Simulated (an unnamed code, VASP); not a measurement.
## One calculation of KCl, two programs

File INCAR:

```
SYSTEM = KCl
  PREC = Accurate
  ENCUT = 500
  EDIFF = 1E-6
  ISMEAR = 0
  SIGMA = 0.02
  LREAL = .FALSE.
  LASPH = .TRUE.
  NELM = 120
  ALGO = Normal
  ISIF = 2
  LWAVE = .FALSE.
  LCHARG = .FALSE.
  GGA = PE
  NBANDS = 15
  GGA_COMPAT = .FALSE.
```

File KPOINTS:

```
Automatic mesh
0
G
  6 6 6
  0 0 0
```

POSCAR

```
KCl
1.0
    0.0000000000      3.1923129451      3.1923129451
    3.1923129451      0.0000000000      3.1923129451
    3.1923129451      3.1923129451      0.0000000000
K Cl
1 1
Direct
    0.0000000000      0.0000000000      0.0000000000
    0.5000000000      0.5000000000      0.5000000000
```

Input for the unnamed code:

```yaml
crystal:
  lattice:
    - [0.0, 3.1923129451, 3.1923129451]
    - [3.1923129451, 0.0, 3.1923129451]
    - [3.1923129451, 3.1923129451, 0.0]
  atoms:
    - { symbol: K, position: [0.0, 0.0, 0.0] }
    - { symbol: Cl, position: [0.5, 0.5, 0.5] }
basis:
  ecutwfc: 420
kpoints:
  mp_grid: { grid: [6, 6, 6] }
  band_path: { path: [VBM, CBM], npoints: 2 }
hamiltonian:
  xc: pbe
scf:
  occupations: { method: gaussian, width: 0.02 }
output:
  forces: true
  stress: true
  eigenvalues: true
checkpoint:
  read: start.run
  write: ck
  compress: false
  write_wavefunctions: false
  write_every: 100000
```

Alike in both runs: task single point; functional PBE; k mesh 6 × 6 × 6; occupations gaussian, width 0.02 eV; no spin polarisation.

```csv
,VASP,unnamed code
version,VASP 6.6.1,unnamed code
potentials or method,"VASP PAW PBE potentials, release 64 (K_sv, Cl), cutoff 500 eV","scalar-relativistic, plane waves, PAW"
valence electrons in the cell,16,16
```

```tsv
	VASP	unnamed code	unnamed code less VASP
gap on the k mesh at the Fermi level (eV)	5.04	5.04	+0.002
least direct gap on the mesh (eV)	5.04	5.04	+0.002
pressure (GPa)	0.0	0.0	-0.01
```

Run times:

- unnamed code: 2.1 s of wall time on 1 thread of an AMD EPYC 7R43 (Zen 3), started by `dft run input.yaml --threads 1 --pin off --max-ram 2560MiB --backend cpu --events-out ev --progress --plain --runs-dir out`.

Each time is that of a single run on a shared host, so it is rough. A time includes anything else that the run computed. The unnamed code was a development build. These times show the scale of the cost.
